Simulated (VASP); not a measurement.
# Cs2H5F (P4/mmm) in VASP: single point with PBE

Aim: the single point of Cs2H5F with PBE.

Everything below comes from runs of VASP 6.6.1. Logs are shortened: lines on timing, memory, paths and dates and some standing lists are left out, and cuts for length are marked.

## Step 1: The cell of the first run

It takes space group P4/mmm (No. 123, tetragonal). Conventional cell: a = 6.371 Å, b = 6.371 Å, c = 4.442 Å, α = 90.00°, β = 90.00°, γ = 90.00°. Within 4.2 Å of Cs (site symmetry mmm) lie 10 H at 3.18 to 3.19 Å and 4 F at 3.88 Å. Within 2.6 Å of H (site symmetry m2m) lie 1 F at 1.94 Å. H (site symmetry 4/mmm) has 2 F at 2.22 Å and 8 H at 2.95 Å within 3.0 Å. F (site symmetry 4/mmm) has 6 H at 1.94 to 2.22 Å within 2.6 Å.

The cell was generated, and may not be a known phase.

## Step 2: Single point, PBE, collinear spin

File INCAR:

```
SYSTEM = Cs2H5F
PREC = Accurate
ENCUT = 520
EDIFF = 1E-6
ISMEAR = 0
SIGMA = 0.1
LREAL = .FALSE.
LASPH = .TRUE.
NELM = 150
ALGO = Normal
ISIF = 2
LWAVE = .FALSE.
LCHARG = .FALSE.
ISPIN = 2
MAGMOM = 0 0 0.44 0.44 0.44 0.68 0.44 0.61
LORBIT = 11
GGA = PE
NBANDS = 29
```

File KPOINTS:

```
regular mesh
0
G
  6 6 8
  0 0 0
```

File POSCAR:

```
Cs2H5F
1.0
    6.3712879174      0.0000000000      0.0000000000
    0.0000000000      6.3712879174      0.0000000000
    0.0000000000      0.0000000000      4.4423438776
Cs H F
2 5 1
Direct
    0.0000000000      0.5000000000      0.5000000000
    0.5000000000      0.0000000000      0.5000000000
    0.7842769506      0.7842769506      0.0000000000
    0.2157230494      0.7842769506      0.0000000000
    0.7842769506      0.2157230494      0.0000000000
    0.0000000000      0.0000000000      0.5000000000
    0.2157230494      0.2157230494      0.0000000000
    0.0000000000      0.0000000000      0.0000000000
```

Potentials or basis: VASP PAW PBE potentials, release 64 (Cs_sv, H, F).

Launch:

```
$ cat potpaw_PBE.64/Cs_sv/POTCAR potpaw_PBE.64/H/POTCAR potpaw_PBE.64/F/POTCAR > POTCAR
$ mpirun -np 1 vasp_std > vasp.out
```

OUTCAR:

```text
SYSTEM = Cs2H5F
   PREC = Accurate
   ENCUT = 520
   EDIFF = 1E-6
   ISMEAR = 0
   LREAL = .FALSE.
   LASPH = .TRUE.
   NELM = 150
   ISIF = 2
   ISPIN = 2
   LORBIT = 11
   GGA = PE

 ion  position               nearest neighbor table
   1  0.000  0.500  0.500-
   2  0.500  0.000  0.500-
   3  0.784  0.784  0.000-
   4  0.216  0.784  0.000-
   5  0.784  0.216  0.000-
   6  0.000  0.000  0.500-
   7  0.216  0.216  0.000-
   8  0.000  0.000  0.000-

  LATTYP: Found a simple tetragonal cell.
 ALAT       =     6.3712879174
 C/A-ratio  =     0.6972442519

  Lattice vectors:

 A1 = (   6.3712879174,   0.0000000000,   0.0000000000)
 A2 = (   0.0000000000,   6.3712879174,   0.0000000000)
 A3 = (   0.0000000000,   0.0000000000,   4.4423438776)

Analysis of symmetry for initial positions (statically):
=====================================================================
 Subroutine PRICEL returns:
 Original cell was already a primitive cell.

 Routine SETGRP: Setting up the symmetry group for a
 simple tetragonal supercell.

 Subroutine GETGRP returns: Found 16 space group operations
 (whereof 16 operations were pure point group operations)
 out of a pool of 16 trial point group operations.

The static configuration has the point symmetry D_4h.

Analysis of symmetry for dynamics (positions and initial velocities):
=====================================================================
 Subroutine PRICEL returns:
 Original cell was already a primitive cell.

 Routine SETGRP: Setting up the symmetry group for a
 simple tetragonal supercell.

 Subroutine GETGRP returns: Found 16 space group operations
 (whereof 16 operations were pure point group operations)
 out of a pool of 16 trial point group operations.

The dynamic configuration has the point symmetry D_4h.

Analysis of structural, dynamic, and magnetic symmetry:
=====================================================================
 Subroutine PRICEL returns:
 Original cell was already a primitive cell.

 Routine SETGRP: Setting up the symmetry group for a
 simple tetragonal supercell.

 Subroutine GETGRP returns: Found 16 space group operations
 (whereof 16 operations were pure point group operations)
 out of a pool of 16 trial point group operations.

The overall configuration has the point symmetry D_4h.

 Subroutine INISYM returns: Found 16 space group operations
[... 149 lines left out ...]

 Free energy of the ion-electron system (eV)
  ---------------------------------------------------
  ext. energy  EPLUGINS =         0.00000000
  ---------------------------------------------------
  free energy    TOTEN  =       -15.97786864 eV

  energy without entropy =      -15.97622339  energy(sigma->0) =      -15.97704602

 E-fermi :  -0.5666     XC(G=0):  -6.9315

 val. band max:       -0.5769424314   @ k =   0.0000   0.0000   0.5000
 cond. band min:      -0.5523222894   @ k =   0.5000   0.5000   0.3750
 fundamental gap:      0.0246201420
 Fermi energy:        -0.5666288435

 spin component 1

 k-point     1 :       0.0000    0.0000    0.0000
  band No.  band energies     occupation
      1     -22.7128      1.00000
      2     -22.0786      1.00000
      3     -22.0311      1.00000
      4      -9.2295      1.00000
      5      -9.2295      1.00000
      6      -8.7497      1.00000
[... 709 lines left out ...]
     26       6.3045      0.00000
     27       6.3114      0.00000

 [... further k-points ...]

 spin component 2

 k-point     1 :       0.0000    0.0000    0.0000
  band No.  band energies     occupation
      1     -22.0590      1.00000
      2     -21.9955      1.00000
      3     -21.6792      1.00000
      4      -9.1421      1.00000
      5      -9.1421      1.00000
      6      -8.7066      1.00000
[... 709 lines left out ...]
     26       6.9687      0.00000
     27       7.1544      0.00000

 [... further k-points ...]

 [bands above 27 left out]

------------------------ aborting loop because EDIFF is reached ----------------------------------------

  FORCE on cell =-STRESS in cart. coord.  units (eV):
  Direction    XX          YY          ZZ          XY          YZ          ZX
  --------------------------------------------------------------------------------------
  -------------------------------------------------------------------------------------
  Total       -0.0904178     -0.0904178     -0.0030464      0.0000000     -0.0000000      0.0000000
  in kB       -0.8033373     -0.8033373     -0.0270660      0.0000000     -0.0000000      0.0000000
  external PRESSURE =      -0.5445802 kB  Pullay stress =       0.0000000 kB

 VOLUME and BASIS-vectors are now :
 -----------------------------------------------------------------------------
  energy-cutoff  :      520.00
  volume of cell :      180.33
      direct lattice vectors                 reciprocal lattice vectors
     6.371287917  0.000000000  0.000000000     0.156954138  0.000000000  0.000000000
     0.000000000  6.371287917  0.000000000     0.000000000  0.156954138  0.000000000
     0.000000000  0.000000000  4.442343878     0.000000000  0.000000000  0.225106391

 POSITION                                       TOTAL-FORCE (eV/Angst)
 -----------------------------------------------------------------------------------
      0.00000      3.18564      2.22117         0.000000      0.000000     -0.000000
      3.18564      0.00000      2.22117         0.000000      0.000000     -0.000000
      4.99685      4.99685      0.00000         0.000982      0.000982     -0.000000
      1.37443      4.99685      0.00000        -0.000982      0.000982      0.000000
      4.99685      1.37443      0.00000         0.000982     -0.000982     -0.000000
      0.00000      0.00000      2.22117         0.000000      0.000000     -0.000000
      1.37443      1.37443      0.00000        -0.000982     -0.000982     -0.000000
      0.00000      0.00000      0.00000         0.000000      0.000000     -0.000000
 -----------------------------------------------------------------------------------
    total drift:                                0.000000      0.000000     -0.000000

  FREE ENERGIE OF THE ION-ELECTRON SYSTEM (eV)
  ---------------------------------------------------
  free  energy   TOTEN  =       -15.9778686424 eV

  energy  without entropy=      -15.9762233922  energy(sigma->0) =      -15.97704602

 total charge

# of ion       s       p       d       tot
------------------------------------------
    1        1.836   4.697   0.029   6.563
    2        1.836   4.697   0.029   6.563
    3        0.414   0.002   0.000   0.416
    4        0.414   0.002   0.000   0.416
    5        0.414   0.002   0.000   0.416
    6        0.398   0.002   0.000   0.399
    7        0.414   0.002   0.000   0.416
    8        1.766   4.164   0.000   5.930
--------------------------------------------------
tot          7.491  13.569   0.058  21.118

 magnetization (x)

# of ion       s       p       d       tot
------------------------------------------
    1        0.002   0.029   0.014   0.046
    2        0.002   0.029   0.014   0.046
    3        0.239   0.001   0.000   0.240
    4        0.239   0.001   0.000   0.240
    5        0.239   0.001   0.000   0.240
    6        0.330   0.000   0.000   0.330
    7        0.239   0.001   0.000   0.240
    8        0.003   0.535   0.000   0.538
--------------------------------------------------
tot          1.295   0.597   0.029   1.921
```

stdout:

```text
POSCAR found type information on POSCAR CsH F
 POSCAR found :  3 types and       8 ions
 scaLAPACK will be used
 LDA part: xc-table for (Slater+PW92), standard interpolation
 POSCAR, INCAR and KPOINTS ok, starting setup
 FFT: planning ... GRIDC
 FFT: planning ... GRID_SOFT
 FFT: planning ... GRID
 WAVECAR not read
 entering main loop
```

Run time: 9.4 min. Hardware: 1 thread of Intel Xeon 8259CL, shared host; peak memory 0.59 GiB.

What came out:

- Free energy: -15.9779 eV
- Pressure: -0.1 GPa
- Band gap on the k mesh: zero (filled and empty bands overlap)
- Net moment: 4.00 μB per cell
- Site moments: Cs +0.05; H +0.24, +0.33 (each value once); F +0.54 μB
- Valence electrons inside the program's atomic spheres: Cs 6.56; H 0.42, 0.40 (each value once); F 5.93

Caveat: spin-orbit coupling is left out, which moves the levels of the heavy elements.

The gap in the log of VASP goes by the Fermi energy; the results here count the filled bands.